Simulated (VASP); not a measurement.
# HfO2 (P1) in VASP: single point with LDA

Aim: the single point of HfO2 with LDA.

All numbers are computed with VASP 6.6.1; they aren't measurements. Logs are shortened: lines on timing, memory, paths and dates and some standing lists are left out, and cuts for length are marked.

## (1) The cell of the first run

The typed cell holds 6 atoms: a = 4.775 Å, b = 4.779 Å, c = 3.177 Å, α = 90.02°, β = 88.71°, γ = 88.33°.

## (2) Single point, LDA (atoms moved at random and the cell strained at random)

Contents of INCAR:

```
SYSTEM = HfO2
ALGO = Normal ; EDIFF = 1E-6
ENCUT = 600 ; GGA = CA
GGA_COMPAT = .FALSE. ; ISIF = 2
ISMEAR = 0 ; LASPH = .TRUE.
LCHARG = .FALSE. ; LREAL = .FALSE.
LWAVE = .FALSE. ; NBANDS = 31
NELM = 120 ; PREC = Accurate
SIGMA = 0.05
```

Contents of KPOINTS:

```
k-points
0
G
  6 6 8
  0 0 0
```

Contents of POSCAR:

```
HfO2
1.0
    4.7745057792      0.0695934186      0.0537965198
    0.0695934186      4.7786969753     -0.0010741847
    0.0357881833     -0.0007146024      3.1766246102
Hf O
2 4
Direct
   -0.0426468083     -0.0570034474     -0.0311497926
    0.5055210664      0.5465664059      0.4546387433
    0.2203028141      0.8066336057      0.4885599477
    0.3048339088      0.3551689285      0.0267987648
    0.7551084694      0.6847411733     -0.0097074061
    0.7568805496      0.1638933339      0.5708597429
```

Potentials or basis: VASP PAW LDA potentials, release 64 (Hf_pv, O).

Started as:

```bash
cat potpaw_LDA.64/Hf_pv/POTCAR potpaw_LDA.64/O/POTCAR > POTCAR
mpirun -np 1 vasp_std > vasp.out
```

OUTCAR:

```text
SYSTEM = HfO2
   EDIFF = 1E-6
   ENCUT = 600
   GGA = CA
   ISIF = 2
   ISMEAR = 0
   LASPH = .TRUE.
   LREAL = .FALSE.
   NELM = 120
   PREC = Accurate

 ion  position               nearest neighbor table
   1  0.957  0.943  0.969-   5 1.59   6 1.90   3 2.05   3 2.18   6 2.36   4 2.62   2 3.27   2 3.36
                             2 3.55   2 3.57   2 3.85
   2  0.506  0.547  0.455-   3 1.82   4 1.93   5 2.00   6 2.19   5 2.21   4 2.24   1 3.27   1 3.36
                             1 3.55   1 3.57   1 3.85
   3  0.220  0.807  0.489-   2 1.82   1 2.05   1 2.18
   4  0.305  0.355  0.027-   2 1.93   2 2.24   1 2.62
   5  0.755  0.685  0.990-   1 1.59   2 2.00   2 2.21
   6  0.757  0.164  0.571-   1 1.90   2 2.19   1 2.36

  LATTYP: Found a triclinic cell.
 ALAT       =     4.7753159838
 B/A-ratio  =     1.3940315822
 C/A-ratio  =     0.6652599098
 COS(alpha) =     0.0163632455
 COS(beta)  =     0.0225250255
 COS(gamma) =     0.6964315255

  Lattice vectors:

 A1 = (  -4.7745057792,  -0.0695934186,  -0.0537965198)
 A2 = (  -4.7049123606,   4.7091035567,  -0.0548707045)
 A3 = (  -0.0357881833,   0.0007146024,  -3.1766246102)

Analysis of symmetry for initial positions (statically):
=====================================================================
 Subroutine PRICEL returns:
 Original cell was already a primitive cell.

 Routine SETGRP: Setting up the symmetry group for a
 triclinic supercell.

 Subroutine GETGRP returns: Found  1 space group operations
 (whereof  1 operations were pure point group operations)
 out of a pool of  2 trial point group operations.

The static configuration has the point symmetry C_1 .

Analysis of symmetry for dynamics (positions and initial velocities):
=====================================================================
 Subroutine PRICEL returns:
 Original cell was already a primitive cell.

 Routine SETGRP: Setting up the symmetry group for a
 triclinic supercell.

 Subroutine GETGRP returns: Found  1 space group operations
 (whereof  1 operations were pure point group operations)
 out of a pool of  2 trial point group operations.

The dynamic configuration has the point symmetry C_1 .

 Subroutine INISYM returns: Found  1 space group operations
 (whereof  1 operations are pure point group operations),
 and found     1 'primitive' translations

----------------------------------------------------------------------------------------

                                     Primitive cell

  volume of cell :      72.4530

  direct lattice vectors                    reciprocal lattice vectors
     4.774505779  0.069593419  0.053796520     0.209516849 -0.003051780 -0.002361125
     0.069593419  4.778696975 -0.001074185    -0.003051780  0.209306528  0.000081467
     0.035788183 -0.000714602  3.176624610    -0.003549225  0.000122460  0.314839564

  length of vectors
     4.775315984  4.779203823  3.176826281     0.209552376  0.209328791  0.314859593

  position of ions in fractional coordinates (direct lattice)
     0.957353192  0.942996553  0.968850207
     0.505521066  0.546566406  0.454638743
     0.220302814  0.806633606  0.488559948
     0.304833909  0.355168928  0.026798765
     0.755108469  0.684741173  0.990292594
     0.756880550  0.163893334  0.570859743

  ion indices of the primitive-cell ions
   primitive index   ion index
                 1           1
                 2           2
                 3           3
                 4           4
                 5           5
                 6           6

----------------------------------------------------------------------------------------

 KPOINTS: k-points

Automatic generation of k-mesh.
 Grid dimensions read from file:
 generate k-points for:    6    6    8

 Generating k-lattice:

  Cartesian coordinates                     Fractional coordinates (reciprocal lattice)
     0.034919475 -0.000508630 -0.000393521     0.166666667 -0.000000000 -0.000000000
    -0.000508630  0.034884421  0.000013578    -0.000000000  0.166666667  0.000000000
    -0.000443653  0.000015307  0.039354946     0.000000000  0.000000000  0.125000000

  Length of vectors
     0.034925396  0.034888132  0.039357449

  Shift w.r.t. Gamma in fractional coordinates (k-lattice)
     0.000000000  0.000000000  0.000000000

 Subroutine IBZKPT returns following result:
 ===========================================

 Found    148 irreducible k-points:

 Following reciprocal coordinates:
            Coordinates               Weight
  0.000000  0.000000  0.000000      1.000000
  0.166667 -0.000000  0.000000      2.000000
  0.333333 -0.000000  0.000000      2.000000
  0.500000 -0.000000  0.000000      1.000000
 -0.000000  0.166667  0.000000      2.000000
  0.166667  0.166667 -0.000000      2.000000
[... 16 lines left out ...]
  0.333333 -0.000000  0.125000      2.000000
  0.500000 -0.000000  0.125000      2.000000
 [... further k-points ...]
   k-points           NKPTS =    148   k-points in BZ     NKDIM =    148   number of bands    NBANDS=     31
   number of dos      NEDOS =    301   number of ions     NIONS =      6
   total plane-waves  NPLWV =  44800
   dimension x,y,z NGX =    40 NGY =   40 NGZ =   28
   dimension x,y,z NGXF=    80 NGYF=   80 NGZF=   56
   ions per type =               2   4
   NGX,Y,Z   is equivalent  to a cutoff of  13.93, 13.91, 14.65 a.u.
   NGXF,Y,Z  is equivalent  to a cutoff of  27.85, 27.83, 29.31 a.u.
 SYSTEM =  HfO2
   PREC   = accura    normal or accurate (medium, high low for compatibility)
   ISTART =      0    job   : 0-new  1-cont  2-samecut
   ICHARG =      2    charge: 1-file 2-atom 10-const
   ISPIN  =      1    spin polarized calculation?
   LNONCOLLINEAR =      F non collinear calculations
   LSORBIT =      F    spin-orbit coupling
   LASPH  =      T    aspherical Exc in radial PAW
   ENCUT  =  600.0 eV  44.10 Ry    6.64 a.u.   9.54  9.55  6.34*2*pi/ulx,y,z
   NELM   =    120;   NELMIN=  2; NELMDL= -5     # of ELM steps
   EDIFF  = 0.1E-05   stopping-criterion for ELM
   LREAL  =      F    real-space projection
   EDIFFG = 0.1E-04   stopping-criterion for IOM
   NSW    =      0    number of steps for IOM
   IBRION =     -1    ionic relax: 0-MD 1-quasi-New 2-CG
   NFREE  =      0    steps in history (QN), initial steepest desc. (CG)
   ISIF   =      2    stress and relaxation
   ISYM   =      2    0-nonsym 1-usesym 2-fastsym
   POTIM  = 0.5000    time-step for ionic-motion
   TEBEG  =    0.0;   TEEND  =   0.0 temperature during run
   PSTRESS=    0.0 pullay stress
   NELECT =      44.0000    total number of electrons
   NUPDOWN=      -1.0000    fix difference up-down
   EMIN   =  10.00;   EMAX   =-10.00  energy-range for DOS
   EFERMI =   0.00;   METHOD = LEGACY
   ISMEAR =     0;   SIGMA  =   0.05  broadening in eV -4-tet -1-fermi 0-gaus
   EFERMI_NEDOS =   21; number of points for ismear=-14 and -15
   IALGO  =     38    algorithm
   IMIX   =      4    mixing-type and parameters
     AMIX     =   0.40;   BMIX     =  1.00
     AMIX_MAG =   1.60;   BMIX_MAG =  1.00
  volume/ion in A,a.u.               =      12.08        81.49
  Fermi-wavevector in a.u.,A,eV,Ry     =   1.386352  2.619826 26.150023  1.921973
  Thomas-Fermi vector in A             =   2.510676
   LORBIT       =      0    0 simple, 1 ext, 2 COOP (PROOUT), +10 PAW based schemes
   GGA     = CA    functional components
   LHFCALC =     F    Hartree Fock is set to
   AEXX    =    0.0000 exact exchange contribution
   IVDW    =     0    specifies the selected vdW correction
   LEPSILON=     F    determine dielectric tensor
   LRPA    =     F    only Hartree local field effects (RPA)
 non-spin polarized calculation
 Gauss-broadening in eV      SIGMA  =   0.05
  energy-cutoff  :      600.00
  volume of cell :       72.45
 maximum number of plane-waves:      2437
 NGX is ok and might be reduce to    40
   NGX = 19   NGY = 19   NGZ = 13

 number of electron      44.0000000 magnetization

 Free energy of the ion-electron system (eV)
  ---------------------------------------------------
  ext. energy  EPLUGINS =         0.00000000
  ---------------------------------------------------
  free energy    TOTEN  =       -61.46730559 eV

  energy without entropy =      -61.46730559  energy(sigma->0) =      -61.46730559

 E-fermi :   2.9531     XC(G=0): -11.5443

 val. band max:        2.6468074970   @ k =   0.0000   0.0000   0.0000
 cond. band min:       5.9645866311   @ k =   0.0000   0.0000   0.0000
 fundamental gap:      3.3177791341
 Fermi energy:         2.9531107210

 k-point     1 :       0.0000    0.0000    0.0000
  band No.  band energies     occupation
      1     -28.1519      2.00000
      2     -26.8650      2.00000
      3     -26.5188      2.00000
      4     -26.2991      2.00000
      5     -26.2518      2.00000
      6     -26.0203      2.00000
[... 23 lines left out ...]
     30      10.7342      0.00000
     31      12.0303      0.00000

 k-point     2 :       0.1667   -0.0000    0.0000
  band No.  band energies     occupation
      1     -28.1510      2.00000
      2     -26.8601      2.00000
      3     -26.5203      2.00000
      4     -26.3039      2.00000
      5     -26.2538      2.00000
      6     -26.0242      2.00000
[... 23 lines left out ...]
     30      10.8819      0.00000
     31      11.9802      0.00000

 k-point     3 :       0.3333   -0.0000    0.0000
  band No.  band energies     occupation
      1     -28.1492      2.00000
      2     -26.8499      2.00000
      3     -26.5234      2.00000
      4     -26.3191      2.00000
      5     -26.2520      2.00000
      6     -26.0325      2.00000
[... 703 lines left out ...]
     30      11.1134      0.00000
     31      11.8583      0.00000

 k-point    24 :       0.5000   -0.0000    0.1250
  band No.  band energies     occupation
      1     -28.1388      2.00000
      2     -26.8391      2.00000
      3     -26.5160      2.00000
      4     -26.3683      2.00000
      5     -26.2942      2.00000
      6     -26.1194      2.00000
[... 23 lines left out ...]
     30      11.0367      0.00000
     31      11.7431      0.00000

 [... further k-points ...]

------------------------ aborting loop because EDIFF is reached ----------------------------------------

  FORCE on cell =-STRESS in cart. coord.  units (eV):
  Direction    XX          YY          ZZ          XY          YZ          ZX
  --------------------------------------------------------------------------------------
  -------------------------------------------------------------------------------------
  Total       16.4136164     20.3227563      3.1178960     10.7848821     -1.6423822     -0.4332397
  in kB      362.9597353    449.4038383     68.9470673    238.4896682    -36.3185414     -9.5803732
  external PRESSURE =     293.7702136 kB  Pullay stress =       0.0000000 kB

 VOLUME and BASIS-vectors are now :
 -----------------------------------------------------------------------------
  energy-cutoff  :      600.00
  volume of cell :       72.45
      direct lattice vectors                 reciprocal lattice vectors
     4.774505779  0.069593419  0.053796520     0.209516849 -0.003051780 -0.002361125
     0.069593419  4.778696975 -0.001074185    -0.003051780  0.209306528  0.000081467
     0.035788183 -0.000714602  3.176624610    -0.003549225  0.000122460  0.314839564

 POSITION                                       TOTAL-FORCE (eV/Angst)
 -----------------------------------------------------------------------------------
      4.67119      4.57223      3.12816        13.304357     16.306805      1.129764
      2.46792      2.64673      1.47082         0.093980     -6.384013      1.277909
      1.12546      3.86964      1.56296        -3.147844      3.350081      0.474770
      1.48111      1.71844      0.10115         0.447494      0.363453     -0.794431
      3.68836      3.32401      3.18567       -10.729886    -13.738810      0.165047
      3.64557      0.83546      1.85395         0.031899      0.102484     -2.253058
 -----------------------------------------------------------------------------------
    total drift:                               -0.000159      0.000199      0.000297

  FREE ENERGIE OF THE ION-ELECTRON SYSTEM (eV)
  ---------------------------------------------------
  free  energy   TOTEN  =       -61.4673055865 eV

  energy  without entropy=      -61.4673055865  energy(sigma->0) =      -61.46730559
```

It took 6.5 min on 1 thread of Oxide Virtual Turin-like, shared host; peak memory 0.38 GiB.

What came out:

```yaml
Free_energy: -61.4673 eV
Pressure: 29.4 GPa
Largest_force: 21.076 eV/Å
Band_gap_on_the_k_mesh: 3.32 eV
```

Forces in eV/Å, atoms in the order of the input:
```
Hf   13.304  16.307   1.130
Hf    0.094  -6.384   1.278
O    -3.148   3.350   0.475
O     0.447   0.363  -0.794
O   -10.730 -13.739   0.165
O     0.032   0.102  -2.253
```

Caveat: the cell differs from its parent crystal (atoms moved at random and the cell strained at random); the stress differs along the axes, from 7 to 45 GPa; spin-orbit coupling is left out, which moves the levels of the heavy elements; forces of over 1 eV/Å act on the atoms, so gaps and moduli don't describe the material at rest. A k mesh can miss the band edges.
